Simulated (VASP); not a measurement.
Input of a VASP 6.6.1 run:

File INCAR:

```
SYSTEM = Zn18SbS17
  PREC = Accurate
  ENCUT = 520
  EDIFF = 1E-8
  ISMEAR = -1
  SIGMA = 0.01
  LREAL = Auto
  LASPH = .TRUE.
  NELM = 80
  ALGO = Normal
  ISIF = 2
  LWAVE = .FALSE.
  LCHARG = .FALSE.
  GGA = PE
  LEFG = .TRUE.
  NELECT = 324.0
  NBANDS = 186
  LUSENCCL = .FALSE.
```

The input KPOINTS:

```
Automatic mesh
0
G
  3 3 1
  0 0 0
```

The input POSCAR:

```
Zn18SbS17
1.0
    5.7180000000      3.3012888392      0.0000000000
   -5.7180000000      3.3012888392      0.0000000000
    0.0000000000      0.0000000000     18.6899900000
Zn Sb S
18 1 17
Direct
    0.0000000000      0.0000000000      0.0000000000
    0.3333333333      0.6666666667      0.0000000000
    0.6666666667      0.3333333333      0.0000000000
    0.0000000000      0.0000000000      0.5000000000
    0.3333333333      0.6666666667      0.5000000000
    0.6666666667      0.3333333333      0.5000000000
    0.3333333333      0.3333333334      0.1666700000
    0.6666666667      0.0000000000      0.1666700000
    0.0000000000      0.6666666667      0.1666700000
    0.3333333333      1.0000000000      0.6666700000
    0.6666666667      0.6666666666      0.6666700000
    0.0000000000      0.3333333333      0.6666700000
    0.3333333333      1.0000000000      0.3333300000
    0.6666666667      0.6666666666      0.3333300000
    0.0000000000      0.3333333333      0.3333300000
    0.3333333333      0.3333333334      0.8333300000
    0.6666666667      0.0000000000      0.8333300000
    0.0000000000      0.6666666667      0.8333300000
    0.0000000000      0.0000000000      0.1250000000
    0.3333333333      0.6666666667      0.1250000000
    0.6666666667      0.3333333333      0.1250000000
    0.0000000000      0.0000000000      0.6250000000
    0.3333333333      0.6666666667      0.6250000000
    0.6666666667      0.3333333333      0.6250000000
    0.3333333333      0.3333333334      0.2916700000
    0.6666666667      0.0000000000      0.2916700000
    0.0000000000      0.6666666667      0.2916700000
    0.3333333333      1.0000000000      0.7916700000
    0.6666666667      0.6666666666      0.7916700000
    0.0000000000      0.3333333333      0.7916700000
    0.3333333333      1.0000000000      0.4583300000
    0.6666666667      0.6666666666      0.4583300000
    0.0000000000      0.3333333333      0.4583300000
    0.3333333333      0.3333333334      0.9583300000
    0.6666666667      0.0000000000      0.9583300000
    0.0000000000      0.6666666667      0.9583300000
```

Potentials or basis: VASP PAW PBE potentials, release 64 (Zn, Sb, S).

Run with:

```sh
$ cat potpaw_PBE.64/Zn/POTCAR potpaw_PBE.64/Sb/POTCAR potpaw_PBE.64/S/POTCAR > POTCAR
$ mpirun -np 1 vasp_std > vasp.out
```

(1) Estimate the largest force.

Answers

(1) 1.815 eV/Å.

Caveat: the cell carries a net charge on a neutralising background, which shifts energy and pressure; without QUAD_EFG the Cq values of the log hold for a quadrupole moment of 1 mb, not for the nuclei.

The VASP run behind this (36 atoms in its input) took 84 s of wall time on one NVIDIA H100 GPU, with one MPI rank of Intel Xeon 8481C. The host was shared with other jobs.
